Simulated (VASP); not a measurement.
Here is a VASP 6.6.1 calculation.

INCAR

```
PREC = Accurate ; ENCUT = 400
EDIFF = 1E-6 ; ISMEAR = 0
SIGMA = 0.02 ; LREAL = F
LASPH = T ; NELM = 120
ALGO = Normal ; ISIF = 2
LWAVE = F ; LCHARG = T
LDIPOL = T ; IDIPOL = 3
DIPOL = 0.5 0.5 0.500 ; GGA = PE
IVDW = 12 ; LELF = T
LVHAR = T ; LVACPOTAV = T
NBANDS = 19 ; GGA_COMPAT = F
NELMDL = -8
```

File KPOINTS:

```
Automatic mesh
0
Gamma
  9 9 1
```

POSCAR

```
ZrS2
1.0
    3.4670000000      0.0000000000      0.0000000000
   -1.7335000000      3.0025100749      0.0000000000
    0.0000000000      0.0000000000     32.0000000000
Zr S
1 2
Direct
    0.0000000000      0.0000000000      0.5000000000
    0.3333333333      0.6666666667      0.5475625000
    0.6666666667      0.3333333333      0.4524375000
```

Potentials or basis: VASP PAW PBE potentials, release 64 (Zr_sv, S).

The run is started by

```bash
$ cat potpaw_PBE.64/Zr_sv/POTCAR potpaw_PBE.64/S/POTCAR > POTCAR
$ mpirun -np 1 vasp_std > vasp.out
```

Q: Predict the dispersion energy per atom.

A: -0.271 eV.

Q: Predict the largest force.

A: 0.258 eV/Å.

Q: Predict the band gap on the k mesh.

A: 0.50 eV (least direct gap 1.46 eV).

Forces on the atoms (eV/Å):
```
Zr   0.000  0.000  0.000
S    0.000  0.000  0.258
S    0.000  0.000 -0.258
```

Caveat: semilocal functionals underestimate gaps, and a narrow one can read as zero.

Timing: the PBE+D3(BJ) single point behind this (3 atoms in its input) needed 3.6 min of wall time on one MPI rank of Intel Xeon 8481C. The host was shared with other jobs, which can slow a run.
